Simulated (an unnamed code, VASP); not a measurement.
**CsH: VASP beside the unnamed code**

The input POSCAR:

```
CsH
1.0
    3.7623209038      0.0000000000      0.0000000000
    0.0000000000      3.7623209038      0.0000000000
    0.0000000000      0.0000000000      3.7623209038
Cs H
1 1
Direct
    0.0000000000      0.0000000000      0.0000000000
    0.5000000000      0.5000000000      0.5000000000
```

The input INCAR.step1:

```
SYSTEM = CsH
ALGO = Normal
EDIFF = 1E-4
ENCUT = 520
GGA = PE
ISMEAR = -1
LASPH = .TRUE.
LCHARG = .FALSE.
LREAL = .FALSE.
LWAVE = .TRUE.
NBANDS = 12
NELM = 80
PREC = Accurate
SIGMA = 0.03
```

Contents of INCAR.step2:

```
SYSTEM = CsH
ALGO = Normal
BPARAM = 11.95
CPARAM = 0.0093
EDIFF = 1E-6
ENCUT = 520
ISIF = 2
ISMEAR = -1
ISTART = 1
IVDW_NL = 2
LASPH = .TRUE.
LCHARG = .FALSE.
LMIXTAU = .TRUE.
LREAL = .FALSE.
LUSE_VDW = .TRUE.
LWAVE = .FALSE.
METAGGA = R2SCAN
NBANDS = 12
NELM = 80
PREC = Accurate
SIGMA = 0.03
```

Contents of KPOINTS:

```
k-points
0
G
  8 8 8
  0 0 0
```

Input for the unnamed code:

```yaml
crystal:
  lattice:
    - [3.7623209038, 0.0, 0.0]
    - [0.0, 3.7623209038, 0.0]
    - [0.0, 0.0, 3.7623209038]
  atoms:
    - { symbol: Cs, position: [0.0, 0.0, 0.0] }
    - { symbol: H, position: [0.5, 0.5, 0.5] }
kpoints:
  mp_grid: { grid: [8, 8, 8] }
  band_path:
    path: [[0.0, 0.0, 0.0], [0.0, 0.5, 0.0], [0.5, 0.5, 0.0], [0.5, 0.5, 0.5]]
    npoints: 1
hamiltonian:
  xc: r2scan
  dispersion: rvv10
scf:
  occupations: { method: fermi_dirac, width: 0.03 }
  n_extra_bands: 4
output:
  forces: true
  stress: true
  eigenvalues: true
```

Alike in both runs: task single point; functional r2SCAN; dispersion rVV10; k mesh 8 × 8 × 8; occupations fermi-dirac, width 0.03 eV; no spin polarisation.

|  | VASP | unnamed code |
| --- | --- | --- |
| version | VASP 6.6.1 | unnamed code |
| potentials or method | VASP PAW PBE potentials, release 64 (Cs_sv, H) | plane waves, PAW |
| plane-wave cutoff (eV) | 520 | 500 |
| valence electrons in the cell | 10 | 10 |

```tsv
	VASP	unnamed code	unnamed code less VASP
gap on the k mesh at the Fermi level (eV)	3.09	3.13	+0.036
pressure (GPa)	0.1	0.0	-0.13
```

VASP's potentials were made for PBE, not for r2SCAN.

Spin-orbit coupling is off throughout.

Cost of the runs:

- unnamed code: 3.7 s of wall time on 2 threads of an Arm Neoverse V2, started by `dft run input.yaml --threads 2 --pin off --max-ram 2211MiB --backend cpu --events-out ev --progress --plain --runs-dir out`.

Each run was timed once on a host shared with other jobs, which can slow it. A run may also have computed things that aren't shown. The unnamed code was a development build.
